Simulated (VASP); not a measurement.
Wanted: the native input for a VASP 6.6.1 run.

```yaml
Task: single point
Functional: PBE
Potentials_or_basis: VASP PAW PBE potentials, release 64 (Ge_d, Sb, Te)
Cutoff: 500 eV
k_mesh: 9 × 9 × 2
Occupations: gaussian, width 0.01 eV
Spin: no spin polarisation
Dipole_correction: no
Further_INCAR_settings: ALGO = Normal; EDIFF = 1e-06; NBANDS = 44
```

The structure of Ge2Sb2Te5 lies in POSCAR:

```
Ge2Sb2Te5
1.0
    4.2939912848      0.0000000000      0.0000000000
   -2.1469956424      3.7187055363      0.0000000000
    0.0000000000      0.0000000000     17.6233890553
Ge Sb Te
2 2 5
Direct
    0.3333333333      0.6666666667      0.9017495022
    0.6666666667      0.3333333333      0.0982504978
    0.0000000000      0.0000000000      0.6904259298
    0.0000000000      0.0000000000      0.3095740702
    0.0000000000      0.0000000000      0.0000000000
    0.6666666667      0.3333333333      0.8058362971
    0.3333333333      0.6666666667      0.1941637029
    0.3333333333      0.6666666667      0.5933599254
    0.6666666667      0.3333333333      0.4066400746
```

These files were run (other wordings do the same):

INCAR

```
PREC = Accurate
ENCUT = 500
EDIFF = 1E-6
ISMEAR = 0
SIGMA = 0.01
LREAL = F
LASPH = T
NELM = 120
ALGO = Normal
ISIF = 2
LWAVE = F
LCHARG = F
GGA = PE
NBANDS = 44
GGA_COMPAT = F
```

KPOINTS

```
regular mesh
0
Gamma
  9 9 2
```

Potentials or basis: VASP PAW PBE potentials, release 64 (Ge_d, Sb, Te).

Launch:

```bash
$ cat potpaw_PBE.64/Ge_d/POTCAR potpaw_PBE.64/Sb/POTCAR potpaw_PBE.64/Te/POTCAR > POTCAR
$ mpirun -np 1 vasp_std > vasp.out
```

It gave:

The pressure is -0.3 GPa. The largest force is 0.015 eV/Å. The band gap on the k mesh is 0.57 eV.

Caveat: spin-orbit coupling is left out, which moves the levels of the heavy elements; this functional lacks dispersion, which binds layers or chains, so the pressure and a relaxed spacing across them are unreliable.

Run time: 8.3 min on 1 thread of Oxide Virtual Turin-like Processor, with other jobs on the host, peak memory 0.49 GiB.
